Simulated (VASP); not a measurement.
# WS2: single point with LDA+U

The system is WS2.

```
CELL_PARAMETERS angstrom
0.00000 3.00794 3.00794
3.00794 0.00000 3.00794
3.00794 3.00794 0.00000
ATOMIC_POSITIONS crystal
W 0.00000 0.00000 0.00000
S 0.25000 0.25000 0.25000
S 0.75000 0.75000 0.75000
```

```json
{"Program": "VASP 6.6.1", "Task": "single point", "Functional": "LDA", "Potentials or basis": "VASP PAW LDA potentials, release 64 (W_sv, S)", "Cutoff": "500 eV", "k mesh": "6 × 6 × 6", "Occupations": "gaussian, width 0.05 eV", "Spin": "collinear spin", "Starting moments": "[1.69, -0.11, -0.11] μB", "Hubbard terms": "W d U = 7.0 eV, J = 0.5 eV"}
```

| Item | Value |
| --- | --- |
| Pressure | -3.4 GPa |
| Band gap on the k mesh | zero (filled and empty bands overlap) |
| Net moment | 1.96 μB per cell |
| Site moments | W +1.72; S -0.05 μB |
| Valence electrons inside the program's atomic spheres | W 11.62; S 3.73 |

Levels at points of the mesh, in eV from the Fermi level:
Spin up:
```csv
k point,band 11,band 12,band 13,band 14,band 15,band 16,band 17,band 18
"(0.00, 0.00, 0.00)",-3.95,-1.25,-1.25,-1.25,3.62,3.75,3.75,3.75
"(0.50, 0.00, 0.00)",-3.60,-3.60,-2.93,-2.93,1.26,3.23,3.23,5.81
"(0.50, 0.50, 0.00)",-3.26,-2.91,-2.91,0.20,1.40,2.97,2.97,3.51
```
Spin down:
```csv
k point,band 8,band 9,band 10,band 11,band 12,band 13,band 14,band 15,band 16,band 17
"(0.00, 0.00, 0.00)",-6.04,-6.04,-1.20,-1.20,-1.20,0.58,0.58,4.09,4.11,4.11
"(0.50, 0.00, 0.00)",-5.08,-4.72,-3.60,-3.51,-3.51,0.95,0.95,2.10,4.91,4.91
"(0.50, 0.50, 0.00)",-5.51,-5.51,-2.43,-2.43,-0.55,0.21,2.22,2.28,3.43,3.43
```

Eigenvalues of the final occupation matrices:
| site | spin | trace | eigenvalues |
| --- | --- | --- | --- |
| site 1 d | 1 | 2.39 | 0.28 0.28 0.28 0.77 0.77 |
| site 1 d | 2 | 0.72 | 0.04 0.04 0.21 0.21 0.21 |

It used 38 s of CPU time on 1 thread of Intel Xeon 8481C, with other jobs on the host.

Caveat: the cell stands under tension; spin-orbit coupling is left out, which moves the levels of the heavy elements.
